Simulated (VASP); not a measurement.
# ScSi3 (P1) in VASP: a series of runs, part 2 of 2

VASP 6.6.1. The steps go on from the part before.

### 3 Single point, PBE (atoms moved at random and the cell strained at random)

Contents of INCAR:

```
SYSTEM = ScSi3
PREC = Accurate ; ENCUT = 520
EDIFF = 1E-6 ; ISMEAR = 0
SIGMA = 0.05 ; LREAL = .FALSE.
LASPH = .TRUE. ; NELM = 60
ALGO = Normal ; ISIF = 2
LWAVE = .FALSE. ; LCHARG = .FALSE.
GGA = PE ; NBANDS = 20
```

Contents of KPOINTS:

```
regular mesh
0
G
  8 8 8
  0 0 0
```

Contents of POSCAR:

```
ScSi3
1.0
    4.0151729197     -0.0475756197      0.0308687980
   -0.0475756197      3.9371953092      0.0016500113
    0.0308687980      0.0016500113      4.0094164710
Sc Si
1 3
Direct
    0.0144855322     -0.0402394776      0.0120127148
    0.0054860957      0.5237913615      0.4785784149
    0.4996127096      0.4939855364     -0.0015434447
    0.4804156625      0.0224625798      0.5109523150
```

Potentials or basis: VASP PAW PBE potentials, release 64 (Sc_sv, Si).

Launch:

```
cat potpaw_PBE.64/Sc_sv/POTCAR potpaw_PBE.64/Si/POTCAR > POTCAR
mpirun -np 1 vasp_std > vasp.out
```

OUTCAR:

```text
SYSTEM = ScSi3
   PREC = Accurate
   ENCUT = 520
   EDIFF = 1E-6
   ISMEAR = 0
   LREAL = .FALSE.
   LASPH = .TRUE.
   NELM = 60
   ISIF = 2
   GGA = PE

 ion  position               nearest neighbor table
   1  0.014  0.960  0.012-   2 2.54   3 2.71   4 2.73   3 2.73   2 2.74   4 2.77   3 2.83   2 2.91
                             4 2.93   4 2.98   3 2.99   2 3.08
   2  0.005  0.524  0.479-   1 2.54   4 2.71   1 2.74   3 2.75   4 2.78   3 2.82   4 2.86   3 2.89
                             3 2.90   1 2.91   4 2.92   1 3.08
   3  0.500  0.494  0.998-   4 2.70   1 2.71   1 2.73   2 2.75   4 2.77   2 2.82   1 2.83   4 2.86
                             2 2.89   2 2.90   4 2.93   1 2.99
   4  0.480  0.022  0.511-   3 2.70   2 2.71   1 2.73   1 2.77   3 2.77   2 2.78   2 2.86   3 2.86
                             2 2.92   1 2.93   3 2.93   1 2.98

  LATTYP: Found a triclinic cell.
 ALAT       =     6.9274511740
 B/A-ratio  =     0.5683884287
 C/A-ratio  =     0.5787894478
 COS(alpha) =     0.0007375083
 COS(beta)  =     0.5702933108
 COS(gamma) =     0.5826838162

  Lattice vectors:

 A1 = (   4.0318797414,  -3.9864209402,  -3.9801976843)
 A2 = (   0.0475756197,  -3.9371953092,  -0.0016500113)
 A3 = (  -0.0308687980,  -0.0016500113,  -4.0094164710)

Analysis of symmetry for initial positions (statically):
=====================================================================
 Subroutine PRICEL returns:
 Original cell was already a primitive cell.

 Routine SETGRP: Setting up the symmetry group for a
 triclinic supercell.

 Subroutine GETGRP returns: Found  1 space group operations
 (whereof  1 operations were pure point group operations)
 out of a pool of  2 trial point group operations.

The static configuration has the point symmetry C_1 .

Analysis of symmetry for dynamics (positions and initial velocities):
=====================================================================
 Subroutine PRICEL returns:
 Original cell was already a primitive cell.

 Routine SETGRP: Setting up the symmetry group for a
 triclinic supercell.

 Subroutine GETGRP returns: Found  1 space group operations
[... 123 lines left out ...]
   EFERMI_NEDOS =   21; number of points for ismear=-14 and -15
   IALGO  =     38    algorithm
   IMIX   =      4    mixing-type and parameters
     AMIX     =   0.40;   BMIX     =  1.00
     AMIX_MAG =   1.60;   BMIX_MAG =  1.00
  volume/ion in A,a.u.               =      15.84       106.91
  Fermi-wavevector in a.u.,A,eV,Ry     =   1.167766  2.206759 18.553971  1.363678
  Thomas-Fermi vector in A             =   2.304262
   LORBIT       =      0    0 simple, 1 ext, 2 COOP (PROOUT), +10 PAW based schemes
   GGA     = PE    functional components
   LHFCALC =     F    Hartree Fock is set to
   AEXX    =    0.0000 exact exchange contribution
   IVDW    =     0    specifies the selected vdW correction
   LEPSILON=     F    determine dielectric tensor
   LRPA    =     F    only Hartree local field effects (RPA)
 non-spin polarized calculation
 Gauss-broadening in eV      SIGMA  =   0.05
  energy-cutoff  :      520.00
  volume of cell :       63.37
 maximum number of plane-waves:      1730
 NGX is ok and might be reduce to    30
   NGX = 15   NGY = 15   NGZ = 15

 number of electron      23.0000003 magnetization

 Free energy of the ion-electron system (eV)
  ---------------------------------------------------
  ext. energy  EPLUGINS =         0.00000000
  ---------------------------------------------------
  free energy    TOTEN  =       -23.05876319 eV

  energy without entropy =      -23.05600735  energy(sigma->0) =      -23.05738527

 E-fermi :   8.6251     XC(G=0): -11.0492

 val. band max:        8.6195369382   @ k =   0.1250   0.3750   0.3750
 cond. band min:       8.6254398612   @ k =  -0.3750   0.3750   0.1250
 fundamental gap:      0.0059029230
 Fermi energy:         8.6251243327

 k-point     1 :       0.0000    0.0000    0.0000
  band No.  band energies     occupation
      1     -40.6876      2.00000
      2     -19.4189      2.00000
      3     -19.3955      2.00000
      4     -19.3819      2.00000
      5      -4.1001      2.00000
      6       3.2320      2.00000
[... 541 lines left out ...]
     19      13.7937      0.00000
     20      14.0688      0.00000

 [... further k-points ...]
[... 5 lines left out ...]
  --------------------------------------------------------------------------------------
  -------------------------------------------------------------------------------------
  Total       -0.3784095      0.9133809      0.5649754      0.4014069     -0.7738286     -0.3562743
  in kB       -9.5672735     23.0928820     14.2841936     10.1487142    -19.5645998     -9.0076343
  external PRESSURE =       9.2699340 kB  Pullay stress =       0.0000000 kB

 VOLUME and BASIS-vectors are now :
 -----------------------------------------------------------------------------
  energy-cutoff  :      520.00
  volume of cell :       63.37
      direct lattice vectors                 reciprocal lattice vectors
     4.015172920 -0.047575620  0.030868798     0.249105706  0.003010906 -0.001919123
    -0.047575620  3.937195309  0.001650011     0.003010906  0.254024344 -0.000127721
     0.030868798  0.001650011  4.009416471    -0.001919123 -0.000127721  0.249427681

 POSITION                                       TOTAL-FORCE (eV/Angst)
 -----------------------------------------------------------------------------------
      0.01287      3.77810      0.05019        -0.692053      1.484044     -0.676869
      0.01188      2.06280      1.91985        -0.189017     -1.312168      0.915383
      2.01335      1.92280      4.01947         0.214263     -0.464056     -0.100618
      1.94366      0.06643      2.06349         0.666807      0.292180     -0.137896
 -----------------------------------------------------------------------------------
    total drift:                               -0.000093      0.000372     -0.000064

  FREE ENERGIE OF THE ION-ELECTRON SYSTEM (eV)
  ---------------------------------------------------
  free  energy   TOTEN  =       -23.0587631869 eV

  energy  without entropy=      -23.0560073488  energy(sigma->0) =      -23.05738527
```

OSZICAR:

```text
N       E                     dE             d eps       ncg     rms          rms(c)
DAV:   1     0.139035791369E+03    0.13904E+03   -0.96227E+03 10440   0.105E+03
DAV:   2    -0.157171219170E+02   -0.15475E+03   -0.15080E+03 10412   0.314E+02
DAV:   3    -0.240164696407E+02   -0.82993E+01   -0.79094E+01 15748   0.644E+01
DAV:   4    -0.242714708955E+02   -0.25500E+00   -0.25386E+00 16176   0.111E+01
DAV:   5    -0.242742525605E+02   -0.27817E-02   -0.27811E-02 13720   0.117E+00    0.107E+01
DAV:   6    -0.231327468910E+02    0.11415E+01   -0.35446E+00 15608   0.211E+01    0.417E+00
DAV:   7    -0.230815563803E+02    0.51191E-01   -0.18959E-01 15820   0.312E+00    0.250E+00
DAV:   8    -0.230599166866E+02    0.21640E-01   -0.62294E-02 16912   0.209E+00    0.353E-01
DAV:   9    -0.230590604128E+02    0.85627E-03   -0.12114E-02 16148   0.124E+00    0.234E-01
DAV:  10    -0.230590834785E+02   -0.23066E-04   -0.46362E-03 15760   0.745E-01    0.161E-01
DAV:  11    -0.230587636591E+02    0.31982E-03   -0.12719E-03 15244   0.409E-01    0.335E-02
DAV:  12    -0.230587651684E+02   -0.15093E-05   -0.31360E-05 15676   0.508E-02    0.133E-02
DAV:  13    -0.230587631653E+02    0.20030E-05   -0.59037E-06 15412   0.246E-02    0.353E-03
DAV:  14    -0.230587631869E+02   -0.21551E-07   -0.33226E-07  7312   0.625E-03
   1 F= -.23058763E+02 E0= -.23057385E+02  d E =-.275584E-02
```

Run time: 7.2 min. Hardware: 1 thread of AMD EPYC 7R13 (Zen 3), shared host; peak memory 0.36 GiB.

What came out:

| Property | Result |
| --- | --- |
| Free energy | -23.0588 eV |
| Pressure | 0.9 GPa |
| Largest force | 1.772 eV/Å |

Forces on the atoms (eV/Å):
```
Sc  -0.692  1.484 -0.677
Si  -0.189 -1.312  0.915
Si   0.214 -0.464 -0.101
Si   0.667  0.292 -0.138
```

Caveat: the cell differs from its parent crystal (atoms moved at random and the cell strained at random); forces of over 1 eV/Å act on the atoms, so gaps and moduli don't describe the material at rest.
